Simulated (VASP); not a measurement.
A run of VASP 6.6.1 is set up as follows.

INCAR

```
SYSTEM = SiC
ALGO     = Normal         ! electronic algorithm
DIPOL    = 0.5 0.5 0.673
EDIFF    = 1E-6           ! SCF threshold, eV
ENCUT    = 520            ! plane-wave cutoff, eV
GGA      = PE             ! functional
GGA_COMPAT= .False.      
IDIPOL   = 3            
ISIF     = 2              ! what is computed and relaxed
ISMEAR   = 0              ! smearing method
IVDW     = 13             ! dispersion correction
LASPH    = .True.         ! aspherical terms in the spheres
LCHARG   = .False.        ! write CHGCAR
LDIPOL   = .True.       
LREAL    = .False.        ! projectors in reciprocal space
LWAVE    = .False.        ! write WAVECAR
NBANDS   = 11             ! bands
NELM     = 120            ! most SCF steps
NELMDL   = -8           
PREC     = Accurate       ! precision mode
SIGMA    = 0.04           ! smearing width, eV
```

The input KPOINTS:

```
k-points
0
Gamma
  12 12 1
  0 0 0
```

POSCAR

```
SiC
1.0
    3.1178586998      0.0000000000      0.0000000000
   -1.5589293499      2.7001448395      0.0000000000
    0.0000000000      0.0000000000     21.9356160951
Si C
1 1
Direct
    0.6666666667      0.3333333333      0.6728718813
    0.0000000000      1.0000000000      0.6736687431
```

Potentials or basis: VASP PAW PBE potentials, release 64 (Si, C).

Run with:

```console
$ cat potpaw_PBE.64/Si/POTCAR potpaw_PBE.64/C/POTCAR > POTCAR
$ mpirun -np 1 vasp_std > vasp.out
```

Task: What does it give for the band gap on the k mesh?

Result: 2.48 eV.

Task: Predict the dispersion energy per atom.

Result: -0.162 eV.

Task: Predict the largest force.

Result: 0.101 eV/Å.

Forces on the atoms (eV/Å):
```
Si   0.000  0.000  0.101
C    0.000  0.000 -0.101
```

The PBE+D4 single point behind this (2 atoms in its input) needed 74 s of wall time on one MPI rank of Intel Xeon 8259CL. The host was shared with other jobs, which can slow a run.
